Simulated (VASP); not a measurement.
Set up this calculation in VASP 6.6.1, as the native input.

* Task: single point
* Functional: PBE
* Potentials or basis: VASP PAW PBE potentials, release 64 (Zr_sv, In_d, Te)
* Cutoff: 500 eV
* k mesh: 4 × 4 × 4
* Occupations: gaussian, width 0.2 eV
* Spin: no spin polarisation
* Dipole correction: no
* Further INCAR settings: ALGO = Normal; EDIFF = 1e-06; NBANDS = 33

The structure of ZrIn2Te2 lies in POSCAR:

```
ZrIn2Te2
1.0
    0.0000000000      2.7824768579      9.1923056521
    2.7811715470      0.0000000000      9.1923056521
    2.7811715470      2.7824768579      0.0000000000
Zr In Te
1 2 2
Direct
    0.0000000000      0.0000000000      0.0000000000
    0.7500000000      0.7500000000      0.7500000000
    0.2500000000      0.2500000000      0.2500000000
    0.4120271527      0.4120271527      0.5879728473
    0.5879728473      0.5879728473      0.4120271527
```

The cell was generated, and may not be a known phase.

These files were run (other wordings do the same):

INCAR

```
SYSTEM = ZrIn2Te2
ALGO = Normal ; EDIFF = 1E-6
ENCUT = 500 ; GGA = PE
GGA_COMPAT = .False. ; ISIF = 2
ISMEAR = 0 ; LASPH = .True.
LCHARG = .True. ; LELF = .True.
LREAL = .False. ; LVHAR = .True.
LWAVE = .False. ; NBANDS = 33
NELM = 120 ; PREC = Accurate
SIGMA = 0.2
```

KPOINTS

```
k-points
0
Gamma
  4 4 4
  0 0 0
```

Potentials or basis: VASP PAW PBE potentials, release 64 (Zr_sv, In_d, Te).

Run with:

```console
$ cat potpaw_PBE.64/Zr_sv/POTCAR potpaw_PBE.64/In_d/POTCAR potpaw_PBE.64/Te/POTCAR > POTCAR
$ mpirun -np 1 vasp_std > vasp.out
```

It gave:

* Pressure: 0.0 GPa
* Largest force: 0.024 eV/Å
* Band gap on the k mesh: zero (bands 25 and 26 overlap by 0.71 eV)

Caveat: the k points lie up to 0.41 Å⁻¹ apart, too coarse for converged energies and pressures of a metal; spin-orbit coupling is left out, which moves the levels of the heavy elements.

Wall time 3.3 min on 1 thread of Intel(R) Xeon(R) Processor (Emerald Rapids) (shared host), peak memory 0.41 GiB.
